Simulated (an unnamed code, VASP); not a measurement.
# One calculation of CuI, two programs

```
I Cu
1.0
     0.00000    3.03150    3.03150
     3.03150    0.00000    3.03150
     3.03150    3.03150    0.00000
I Cu
1 1
Direct
  0.00000 0.00000 0.00000
  0.75000 0.75000 0.75000
```

Alike in both runs: functional revPBE; k mesh 8 × 8 × 8; occupations fermi-dirac, width 0.05 eV; no spin polarisation.

|  | VASP | unnamed code |
| --- | --- | --- |
| version | VASP 6.6.1 | unnamed code |
| potentials or method | VASP PAW PBE potentials, release 64 (I, Cu) | unnamed-code PAW |
| plane-wave cutoff (eV) | 520 | 420 |
| valence electrons in the cell | 18 | 36 |
| task | single point | band structure |

|  | VASP | unnamed code | unnamed code less VASP |
| --- | --- | --- | --- |
| gap on the k mesh at the Fermi level (eV) | 1.24 | 1.22 | -0.018 |
| least direct gap on the mesh (eV) | 1.24 | 1.22 | -0.018 |
| pressure (GPa) | 1.8 | 1.8 | +0.01 |

VASP's potentials were made for PBE, not for revPBE. VASP's potentials hold 18 valence electrons a cell and the unnamed code's 36, so a difference there can come from the potentials and not from the codes.

Neither program's run includes spin-orbit coupling.

Run times:

- unnamed code: 11 s of wall time on 2 threads of an Intel Xeon at 2.5 GHz (Skylake/Cascade Lake), started by `dft run input.yaml --threads 2 --pin off --max-ram 5632MiB --backend cpu --events-out ev --progress --plain --runs-dir out`.

Each time is that of a single run on a host shared with other jobs, which can slow it. A time includes anything else that the run computed. The unnamed code was a development build. These times show the scale of the cost.
